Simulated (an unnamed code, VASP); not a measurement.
**Al2GaN3 in VASP and in the unnamed code**

```
Al Ga N
1.0
    -1.46345    1.46345    6.21867
     1.46345   -1.46345    6.21867
     1.46345    1.46345   -6.21867
Al Ga N
2 1 3
Direct
  0.83228 0.83228 0.00000
  0.16772 0.16772 0.00000
  0.50000 0.50000 0.00000
  0.66961 0.66961 0.00000
  0.33039 0.33039 0.00000
  0.00000 0.00000 0.00000
```

Alike in both runs: functional PBE; k mesh 14 × 14 × 14; occupations gaussian, width 0.02 eV; no spin polarisation.

The unnamed code relaxed the structure, and its values are those at the end. VASP's run is a single point on that final structure, the one shown.

|  | VASP | unnamed code |
| --- | --- | --- |
| version | VASP 6.6.1 | unnamed code |
| potentials or method | VASP PAW PBE potentials, release 64 (Al, Ga_d, N), cutoff 520 eV | scalar-relativistic, plane waves, PAW |
| valence electrons in the cell | 34 | 34 |

|  | VASP | unnamed code | unnamed code less VASP |
| --- | --- | --- | --- |
| gap on the k mesh at the Fermi level (eV) | 2.45 | 2.47 | +0.014 |
| least direct gap on the mesh (eV) | 3.28 | 3.29 | +0.011 |
| pressure (GPa) | 0.2 | 0.0 | -0.17 |
| rms of the force components (eV/Å) | 0.008 | 0.000 | -0.0079 |

Cost of the runs:

|  | VASP | unnamed code |
| --- | --- | --- |
| wall time | not given | 19 s |
| run on | 1 core | 1 thread |
| processor | Intel Xeon 6975P-C (Granite Rapids) | Intel Xeon 6975P-C (Granite Rapids) |
| launch command | `mpirun -np 1 vasp_std > vasp.out` | `dft run input.yaml --threads 1 --pin off --max-ram 2560MiB --backend cpu --events-out ev --progress --plain --runs-dir out` |

Each time is that of a single run on a shared host, so it is rough. The unnamed code's time covers its whole relaxation, of 2 steps. The unnamed code was a development build. These times show the scale of the cost.
